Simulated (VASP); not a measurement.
# Rh (C2/c) in VASP: a series of runs

The runs below take Rh through single point, with PBEsol.

Everything below comes from runs of VASP 6.6.1. Logs are shortened: lines on timing, memory, paths and dates and some standing lists are left out, and cuts for length are marked.

## 1. The cell of the first run

Symmetry: C2/c, No. 15, monoclinic system. The conventional cell has a = 2.696 Å, b = 4.657 Å, c = 4.341 Å, α = 90.00°, β = 98.58°, γ = 90.00°. Within 3.3 Å of Rh (site symmetry 2) lie 12 Rh at 2.50 to 2.83 Å.

## 2. Single point, PBEsol (strain -0.1500 x Voigt [0, 0, 0, 0, 1, 0])

Input file INCAR:

```
SYSTEM = Rh
  PREC = Accurate
  ENCUT = 520
  EDIFF = 1E-7
  ISMEAR = 0
  SIGMA = 0.15
  LREAL = .FALSE.
  LASPH = .TRUE.
  NELM = 100
  ALGO = Fast
  ISIF = 2
  LWAVE = .FALSE.
  LCHARG = .TRUE.
  GGA = PS
  LELF = .TRUE.
  LVHAR = .TRUE.
  NBANDS = 22
```

Input file KPOINTS:

```
Automatic mesh
0
G
  24 24 14
  0 0 0
```

Input file POSCAR:

```
Rh
1.0
    2.6887360850      0.0000000000     -0.2016552064
   -1.3443680425      2.3285137537      0.1008276032
   -0.3246765183      0.0000000000      4.3290202437
Rh
2
Direct
    0.6666666667      0.3333333333      0.7500000000
    0.3333333333      0.6666666667      0.2500000000
```

Potentials or basis: VASP PAW PBE potentials, release 64 (Rh_pv).

Run with:

```
> cat potpaw_PBE.64/Rh_pv/POTCAR > POTCAR
> mpirun -np 1 vasp_std > vasp.out
```

OUTCAR:

```text
SYSTEM = Rh
   PREC = Accurate
   ENCUT = 520
   EDIFF = 1E-7
   ISMEAR = 0
   LREAL = .FALSE.
   LASPH = .TRUE.
   NELM = 100
   ISIF = 2
   GGA = PS

 ion  position               nearest neighbor table
   1  0.667  0.333  0.750-   2 2.50   2 2.50   2 2.67   2 2.67   2 2.83   2 2.83
   2  0.333  0.667  0.250-   1 2.50   1 2.50   1 2.67   1 2.67   1 2.83   1 2.83

  LATTYP: Found a base centered monoclinic cell.
 ALAT       =     2.6962875509
 B/A-ratio  =     1.7271998700
 C/A-ratio  =     1.6100577025
 COS(beta)  =    -0.1491609696

  Lattice vectors:

 A1 = (   1.3443680425,  -2.3285137537,  -0.1008276032)
 A2 = (   1.3443680425,   2.3285137537,  -0.1008276032)
 A3 = (  -0.3246765183,   0.0000000000,   4.3290202437)

Analysis of symmetry for initial positions (statically):
=====================================================================
 Subroutine PRICEL returns:
 Original cell was already a primitive cell.

 Routine SETGRP: Setting up the symmetry group for a
 base centered monoclinic supercell.

 Subroutine GETGRP returns: Found  4 space group operations
 (whereof  2 operations were pure point group operations)
 out of a pool of  4 trial point group operations.

The static configuration has the point symmetry S_2 .
 The point group associated with its full space group is C_2h.

Analysis of symmetry for dynamics (positions and initial velocities):
=====================================================================
 Subroutine PRICEL returns:
 Original cell was already a primitive cell.

 Routine SETGRP: Setting up the symmetry group for a
 base centered monoclinic supercell.

 Subroutine GETGRP returns: Found  4 space group operations
 (whereof  2 operations were pure point group operations)
 out of a pool of  4 trial point group operations.

The dynamic configuration has the point symmetry S_2 .
 The point group associated with its full space group is C_2h.

 Subroutine INISYM returns: Found  4 space group operations
 (whereof  2 operations are pure point group operations),
 and found     1 'primitive' translations

----------------------------------------------------------------------------------------

                                     Primitive cell

  volume of cell :      26.9505

  direct lattice vectors                    reciprocal lattice vectors
     2.688736085  0.000000000 -0.201655206     0.374025857  0.214729245  0.028051939
    -1.344368042  2.328513754  0.100827603     0.000000000  0.429458490  0.000000000
    -0.324676518  0.000000000  4.329020244     0.017422940  0.000000000  0.232305871

  length of vectors
     2.696287551  2.690625938  4.341178540     0.432193130  0.429458490  0.232958315

  position of ions in fractional coordinates (direct lattice)
     0.666666667  0.333333333  0.750000000
     0.333333333  0.666666667  0.250000000

  ion indices of the primitive-cell ions
   primitive index   ion index
                 1           1
                 2           2

----------------------------------------------------------------------------------------

 KPOINTS: Automatic mesh

Automatic generation of k-mesh.
 Grid dimensions read from file:
 generate k-points for:   24   24   14

 Generating k-lattice:

  Cartesian coordinates                     Fractional coordinates (reciprocal lattice)
     0.015584411  0.008947052  0.001168831     0.041666667 -0.000000000 -0.000000000
     0.000000000  0.017894104  0.000000000     0.000000000  0.041666667  0.000000000
     0.001244496  0.000000000  0.016593277     0.000000000  0.000000000  0.071428571

  Length of vectors
     0.018008047  0.017894104  0.016639880

  Shift w.r.t. Gamma in fractional coordinates (k-lattice)
     0.000000000  0.000000000  0.000000000

 Subroutine IBZKPT returns following result:
 ===========================================

 Found   2114 irreducible k-points:

 Following reciprocal coordinates:
            Coordinates               Weight
  0.000000  0.000000  0.000000      1.000000
  0.041667  0.000000  0.000000      4.000000
  0.083333  0.000000  0.000000      4.000000
  0.125000 -0.000000  0.000000      4.000000
  0.166667  0.000000  0.000000      4.000000
  0.208333 -0.000000  0.000000      4.000000
[... 16 lines left out ...]
  0.375000  0.041667  0.000000      4.000000
  0.416667  0.041667  0.000000      4.000000
 [... further k-points ...]
   k-points           NKPTS =   2114   k-points in BZ     NKDIM =   2114   number of bands    NBANDS=     22
   number of dos      NEDOS =    301   number of ions     NIONS =      2
   total plane-waves  NPLWV =  12800
   dimension x,y,z NGX =    20 NGY =   20 NGZ =   32
   dimension x,y,z NGXF=    40 NGYF=   40 NGZF=   64
   ions per type =               2
   NGX,Y,Z   is equivalent  to a cutoff of  12.33, 12.36, 12.25 a.u.
   NGXF,Y,Z  is equivalent  to a cutoff of  24.66, 24.71, 24.51 a.u.
 SYSTEM =  Rh
   PREC   = accura    normal or accurate (medium, high low for compatibility)
[... 72 lines left out ...]
[... 14 lines left out ...]
     21      30.5072      0.00000
     22      30.6523      0.00000

 k-point     2 :       0.0417    0.0000    0.0000
  band No.  band energies     occupation
      1     -35.1647      2.00000
      2     -34.3277      2.00000
      3     -34.2734      2.00000
      4     -34.2309      2.00000
      5     -34.2072      2.00000
      6     -34.1794      2.00000
[... 14 lines left out ...]
     21      30.5773      0.00000
     22      30.7184      0.00000

 k-point     3 :       0.0833    0.0000    0.0000
  band No.  band energies     occupation
      1     -35.1512      2.00000
      2     -34.3487      2.00000
      3     -34.2940      2.00000
      4     -34.2503      2.00000
      5     -34.2134      2.00000
      6     -34.1890      2.00000
[... 14 lines left out ...]
     21      30.7385      0.00000
     22      30.9015      0.00000

 k-point     4 :       0.1250   -0.0000    0.0000
  band No.  band energies     occupation
      1     -35.1293      2.00000
      2     -34.3874      2.00000
      3     -34.3191      2.00000
      4     -34.2902      2.00000
      5     -34.2197      2.00000
      6     -34.2012      2.00000
[... 14 lines left out ...]
     21      30.8078      0.00000
     22      31.1463      0.00000

 k-point     5 :       0.1667    0.0000    0.0000
  band No.  band energies     occupation
      1     -35.1000      2.00000
      2     -34.4430      2.00000
      3     -34.3477      2.00000
      4     -34.3424      2.00000
      5     -34.2277      2.00000
      6     -34.2163      2.00000
[... 14 lines left out ...]
     21      30.6427      0.00000
     22      31.2377      0.00000

 k-point     6 :       0.2083   -0.0000    0.0000
  band No.  band energies     occupation
      1     -35.0649      2.00000
      2     -34.5099      2.00000
      3     -34.4111      2.00000
      4     -34.3689      2.00000
      5     -34.2408      2.00000
      6     -34.2321      2.00000
[... 14 lines left out ...]
     21      29.9530      0.00000
     22      30.5832      0.00000

 k-point     7 :       0.2500   -0.0000    0.0000
  band No.  band energies     occupation
      1     -35.0258      2.00000
      2     -34.5820      2.00000
      3     -34.4800      2.00000
      4     -34.3930      2.00000
      5     -34.2625      2.00000
      6     -34.2446      2.00000
[... 324 lines left out ...]
      6     -34.2543      2.00000
[... 14 lines left out ...]
     21      28.2863      0.00000
     22      29.0301      0.00000

 k-point    21 :       0.2917    0.0417    0.0000
  band No.  band energies     occupation
      1     -34.9708      2.00000
      2     -34.6804      2.00000
      3     -34.5881      2.00000
      4     -34.4197      2.00000
      5     -34.3066      2.00000
      6     -34.2666      2.00000
[... 14 lines left out ...]
     21      27.4042      0.00000
     22      28.1209      0.00000

 k-point    22 :       0.3333    0.0417    0.0000
  band No.  band energies     occupation
      1     -34.9402      2.00000
      2     -34.7319      2.00000
      3     -34.6433      2.00000
      4     -34.4378      2.00000
      5     -34.3377      2.00000
      6     -34.2776      2.00000
[... 14 lines left out ...]
     21      26.5894      0.00000
     22      27.2456      0.00000

 k-point    23 :       0.3750    0.0417    0.0000
  band No.  band energies     occupation
      1     -34.9240      2.00000
      2     -34.7622      2.00000
      3     -34.6873      2.00000
      4     -34.4490      2.00000
      5     -34.3697      2.00000
      6     -34.2868      2.00000
[... 14 lines left out ...]
     21      25.9021      0.00000
     22      26.4024      0.00000

 k-point    24 :       0.4167    0.0417    0.0000
  band No.  band energies     occupation
      1     -34.9232      2.00000
      2     -34.7718      2.00000
      3     -34.7166      2.00000
      4     -34.4522      2.00000
      5     -34.3996      2.00000
      6     -34.2934      2.00000
[... 14 lines left out ...]
     21      25.3972      0.00000
     22      25.6710      0.00000

 [... further k-points ...]

------------------------ aborting loop because EDIFF is reached ----------------------------------------

  FORCE on cell =-STRESS in cart. coord.  units (eV):
  Direction    XX          YY          ZZ          XY          YZ          ZX
  --------------------------------------------------------------------------------------
  -------------------------------------------------------------------------------------
  Total        0.6505904      0.1074463      1.7540412      0.0000000      0.0000000      2.1908370
  in kB       38.6768790      6.3875615    104.2758080      0.0000000      0.0000000    130.2428395
  external PRESSURE =      49.7800828 kB  Pullay stress =       0.0000000 kB

 VOLUME and BASIS-vectors are now :
 -----------------------------------------------------------------------------
  energy-cutoff  :      520.00
  volume of cell :       26.95
      direct lattice vectors                 reciprocal lattice vectors
     2.688736085  0.000000000 -0.201655206     0.374025857  0.214729245  0.028051939
    -1.344368042  2.328513754  0.100827603     0.000000000  0.429458490  0.000000000
    -0.324676518  0.000000000  4.329020244     0.017422940  0.000000000  0.232305871

 POSITION                                       TOTAL-FORCE (eV/Angst)
 -----------------------------------------------------------------------------------
      1.10086      0.77617      3.14594        -0.000000     -0.392632      0.000000
     -0.08117      1.55234      1.08226         0.000000      0.392632     -0.000000
 -----------------------------------------------------------------------------------
    total drift:                               -0.000000      0.000000      0.000000

  FREE ENERGIE OF THE ION-ELECTRON SYSTEM (eV)
  ---------------------------------------------------
  free  energy   TOTEN  =       -16.0468599730 eV

  energy  without entropy=      -16.0083270851  energy(sigma->0) =      -16.02759353
```

It took 7.1 min on 1 thread of Intel Xeon 6975P-C (Granite Rapids), shared host; peak memory 0.95 GiB.

What came out:

```yaml
Free_energy: -16.0469 eV
Pressure: 5.0 GPa
Largest_force: 0.393 eV/Å
Band_gap_on_the_k_mesh: zero (bands 15 and 16 overlap by 2.36 eV)
```

Forces on the atoms (eV/Å):
```
Rh   0.000 -0.393  0.000
Rh   0.000  0.393  0.000
```

Levels at points of the mesh, in eV from the Fermi level:
```
           k point  band 12  band 13  band 14  band 15  band 16  band 17  band 18  band 19
(0.00, 0.00, 0.00)    -2.69    -2.54    -2.01    -1.56    -0.08     0.05     0.78     9.08
(0.50, 0.00, 0.00)    -2.25    -1.69     0.46     0.61     0.75     3.09     5.17     8.97
(0.00, 0.50, 0.00)    -2.37    -1.60     0.39     0.47     0.70     3.05     5.18    10.50
(0.00, 0.00, 0.50)    -3.27    -2.67    -2.67    -1.15    -1.15     0.14     0.14    15.09
(0.50, 0.00, 0.50)    -1.58    -0.56    -0.34     0.40     0.79     2.17     3.49     8.32
(0.00, 0.50, 0.50)    -1.75    -0.32    -0.32     0.64     0.64     2.69     2.69     9.48
```

Caveat: the cell differs from its parent crystal (strain -0.1500 x Voigt [0, 0, 0, 0, 1, 0]); the stress differs along the axes, from 1 to 10 GPa; the PAW data sets were made with another functional, which shifts forces and pressure a little.

## 3. Single point, PBEsol (strain +0.1312 x Voigt [0, 0, 0, 0, 1, 0])

Input file INCAR:

```
SYSTEM = Rh
  ALGO = Fast
  EDIFF = 1E-6
  ENCUT = 520
  GGA = PS
  ISIF = 2
  ISMEAR = 0
  LASPH = .TRUE.
  LCHARG = .FALSE.
  LREAL = .FALSE.
  LWAVE = .FALSE.
  NBANDS = 22
  NELM = 60
  PREC = Accurate
  SIGMA = 0.15
```

Input file KPOINTS:

```
k-points
0
G
  24 24 14
  0 0 0
```

Input file POSCAR:

```
Rh
1.0
    2.6887360850      0.0000000000      0.1763810872
   -1.3443680425      2.3285137537     -0.0881905436
    0.2839837280      0.0000000000      4.3290202437
Rh
2
Direct
    0.6666666667      0.3333333333      0.7500000000
    0.3333333333      0.6666666667      0.2500000000
```

Potentials or basis: VASP PAW PBE potentials, release 64 (Rh_pv).

Run with:

```
> cat potpaw_PBE.64/Rh_pv/POTCAR > POTCAR
> mpirun -np 1 vasp_std > vasp.out
```

It took 5.9 min on 1 thread of Intel Xeon 6975P-C (Granite Rapids), shared host; peak memory 0.95 GiB.

It converged, with:

```
Free energy            : -16.0869 eV
Pressure               : 3.9 GPa
Largest force          : 0.288 eV/Å
Band gap on the k mesh : zero (bands 15 and 16 overlap by 2.39 eV)
```

Forces on the atoms (eV/Å):
```
Rh   0.000 -0.288  0.000
Rh   0.000  0.288  0.000
```

Stress tensor (GPa, compression positive):
```
  2.99   0.00 -11.27
  0.00   0.52   0.00
-11.27   0.00   8.06
```

Levels at points of the mesh, in eV from the Fermi level:
| k point | band 13 | band 14 | band 15 | band 16 | band 17 | band 18 |
| --- | --- | --- | --- | --- | --- | --- |
| (0.00, 0.00, 0.00) | -2.56 | -2.01 | -1.65 | -0.03 | 0.07 | 0.75 |
| (0.50, 0.00, 0.00) | -1.80 | 0.45 | 0.62 | 0.75 | 3.08 | 5.17 |
| (0.00, 0.50, 0.00) | -1.74 | 0.45 | 0.45 | 0.71 | 3.05 | 5.17 |
| (0.00, 0.00, 0.50) | -2.76 | -2.76 | -1.06 | -1.06 | 0.07 | 0.07 |
| (0.50, 0.00, 0.50) | -0.52 | -0.33 | 0.42 | 0.77 | 2.21 | 3.36 |
| (0.00, 0.50, 0.50) | -0.33 | -0.33 | 0.63 | 0.63 | 2.68 | 2.68 |

Caveat: the cell differs from its parent crystal (strain +0.1312 x Voigt [0, 0, 0, 0, 1, 0]); the stress differs along the axes, from 1 to 8 GPa; the PAW data sets were made with another functional, which shifts forces and pressure a little.

## 4. Single point, PBEsol (strain +0.1125 x Voigt [0, 0, 0, 0, 1, 0])

Input file INCAR:

```
SYSTEM = Rh
PREC     = Accurate       ! precision mode
ENCUT    = 520            ! plane-wave cutoff, eV
EDIFF    = 1E-6           ! SCF threshold, eV
ISMEAR   = 0              ! smearing method
SIGMA    = 0.15           ! smearing width, eV
LREAL    = .False.        ! projectors in reciprocal space
LASPH    = .True.         ! aspherical terms in the spheres
NELM     = 80             ! most SCF steps
ALGO     = Fast           ! electronic algorithm
ISIF     = 2              ! what is computed and relaxed
LWAVE    = .False.        ! write WAVECAR
LCHARG   = .False.        ! write CHGCAR
GGA      = PS             ! functional
NBANDS   = 22             ! bands
```

Input file KPOINTS:

```
Automatic mesh
0
Gamma
  24 24 14
  0 0 0
```

Input file POSCAR:

```
Rh
1.0
    2.6887360850      0.0000000000      0.1512414048
   -1.3443680425      2.3285137537     -0.0756207024
    0.2435073887      0.0000000000      4.3290202437
Rh
2
Direct
    0.6666666667      0.3333333333      0.7500000000
    0.3333333333      0.6666666667      0.2500000000
```

Run with:

```
> cat potpaw_PBE.64/Rh_pv/POTCAR > POTCAR
> mpirun -np 1 vasp_std > vasp.out
```

It took 5.9 min on 1 thread of Intel Xeon 6975P-C (Granite Rapids), shared host; peak memory 0.95 GiB.

Results (log left out):

| Quantity | Value |
| --- | --- |
| Free energy | -16.1208 eV |
| Pressure | 2.9 GPa |
| Largest force | 0.203 eV/Å |
| Band gap on the k mesh | zero (bands 15 and 16 overlap by 2.49 eV) |

Forces in eV/Å, atoms in the order of the input:
```
Rh   0.000 -0.203  0.000
Rh   0.000  0.203  0.000
```

Stress tensor (GPa, compression positive):
```
 2.17  0.00 -9.60
 0.00  0.37  0.00
-9.60  0.00  6.01
```

Levels at points of the mesh, in eV from the Fermi level:
| k point | band 12 | band 13 | band 14 | band 15 | band 16 | band 17 | band 18 | band 19 |
| --- | --- | --- | --- | --- | --- | --- | --- | --- |
| (0.00, 0.00, 0.00) | -2.65 | -2.57 | -2.01 | -1.73 | 0.01 | 0.08 | 0.73 | 8.95 |
| (0.50, 0.00, 0.00) | -2.27 | -1.90 | 0.44 | 0.63 | 0.74 | 3.06 | 5.16 | 9.34 |
| (0.00, 0.50, 0.00) | -2.33 | -1.86 | 0.44 | 0.50 | 0.71 | 3.04 | 5.17 | 10.44 |
| (0.00, 0.00, 0.50) | -3.27 | -2.84 | -2.84 | -0.97 | -0.97 | 0.00 | 0.00 | 14.99 |
| (0.50, 0.00, 0.50) | -1.61 | -0.49 | -0.33 | 0.45 | 0.75 | 2.25 | 3.23 | 8.56 |
| (0.00, 0.50, 0.50) | -1.75 | -0.34 | -0.34 | 0.62 | 0.62 | 2.66 | 2.66 | 9.44 |

Caveat: the cell differs from its parent crystal (strain +0.1125 x Voigt [0, 0, 0, 0, 1, 0]); the stress differs along the axes, from 0 to 6 GPa; the PAW data sets were made with another functional, which shifts forces and pressure a little.

## 5. Overview

| cell | further INCAR settings | gap on the mesh (eV) | pressure (GPa) | largest force (eV/Å) |
| --- | --- | --- | --- | --- |
| a = 2.696, b = 2.691, c = 4.341 Å, angles 85.7, 98.6, 120.1°, 2 atoms | ALGO = Fast; EDIFF = 1e-07; NBANDS = 22 | none | 5.0 | 0.39 |
| a = 2.695, b = 2.690, c = 4.338 Å, angles 93.8, 82.5, 120.1°, 2 atoms | ALGO = Fast; EDIFF = 1e-06; NBANDS = 22 | none | 3.9 | 0.29 |
| a = 2.693, b = 2.690, c = 4.336 Å, angles 93.2, 83.6, 120.0°, 2 atoms | ALGO = Fast; EDIFF = 1e-06; NBANDS = 22 | none | 2.9 | 0.20 |

Alike in all rows: task single point; level PBEsol; potentials or basis VASP PAW PBE potentials, release 64 (Rh_pv); no spin polarisation; k mesh 24 × 24 × 14; cutoff (eV) 520; smearing gaussian 0.15 eV.

Caveats: the PAW data sets were made with another functional, which shifts forces and pressure a little; the stress differs along the axes, from 1 to 10 GPa (at least some runs); the stress differs along the axes, from 1 to 8 GPa (at least some runs); the stress differs along the axes, from 0 to 6 GPa (at least some runs).

Absolute energies hang on the potentials; compare differences alone.
